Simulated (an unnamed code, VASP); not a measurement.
# Two plane-wave programs on Se

INCAR

```
SYSTEM = Se
ALGO = Normal
EDIFF = 1E-6
ENCUT = 520
ISIF = 2
ISMEAR = -1
LASPH = .TRUE.
LCHARG = .FALSE.
LREAL = .FALSE.
LWAVE = .FALSE.
NBANDS = 16
NELM = 60
PREC = Accurate
SIGMA = 0.1
```

The input KPOINTS:

```
k-points
0
G
  9 9 11
  0 0 0
```

POSCAR

```
Se
1.0
    4.4597332983      0.0000000000      0.0000000000
   -2.2298666491      3.8622423304      0.0000000000
    0.0000000000      0.0000000000      2.9756381802
Se
3
Direct
    1.0000000000      0.0000000000      0.0000000000
    0.3333333333      0.6666666667      0.5000000000
    0.6666666667      0.3333333333      0.5000000000
```

Input for the unnamed code:

```yaml
crystal:
  lattice:
    - [4.4597332983, 0.0, 0.0]
    - [-2.2298666491, 3.8622423304, 0.0]
    - [0.0, 0.0, 2.9756381802]
  atoms:
    - { symbol: Se, position: [1.0, 0.0, 0.0] }
    - { symbol: Se, position: [0.3333333333, 0.6666666667, 0.5] }
    - { symbol: Se, position: [0.6666666667, 0.3333333333, 0.5] }
hamiltonian:
  xc: lda
  pseudopotentials:
    kind: paw
    paw:
      Se: "pseudopotentials/Se.paw"
basis:
  ecutwfc: 420
  fft_grid_basis: typed
kpoints:
  mp_grid: { grid: [9, 9, 11], shift: [0, 0, 0] }
magnetization:
  spin_polarized: false
scf:
  occupations: { method: fermi_dirac, width: 0.1 }
  lower_state_search: "off"
output:
  stress: true
```

Alike in both runs: task single point; functional LDA; k mesh 9 × 9 × 11; occupations fermi-dirac, width 0.1 eV; no spin polarisation.

|  | VASP | unnamed code |
| --- | --- | --- |
| version | VASP 6.6.1 | unnamed code |
| potentials or method | VASP PAW LDA potentials, release 64 (Se) | plane waves (420 eV) with PAW, scalar-relativistic |
| plane-wave cutoff (eV) | 520 | 420 |
| valence electrons in the cell | 18 | 48 |

```tsv
	VASP	unnamed code	unnamed code less VASP
pressure (GPa)	15.0	14.7	-0.36
traceless stress, the component that is largest in VASP (GPa)	-2.06	-1.98	+0.079
```

The unnamed code warns that its potentials were made for another functional, while VASP's fit it. LDA's correlation is that of Perdew and Zunger in VASP and of Perdew and Wang (1992) in the unnamed code. VASP's potentials hold 18 valence electrons a cell and the unnamed code's 48, so a difference there can come from the potentials and not from the codes.

How long it took:

- unnamed code: 2.8 s of wall time on 2 threads of an AMD EPYC 7R43 (Zen 3), started by `dft run input.yaml --threads 2 --pin off --max-ram 5120MiB --backend cpu --events-out ev --progress --plain --runs-dir out`.

Each time is that of a single run on a shared host, so it is rough. A run may also have computed things that aren't shown. The unnamed code was a development build. These times show the scale of the cost.
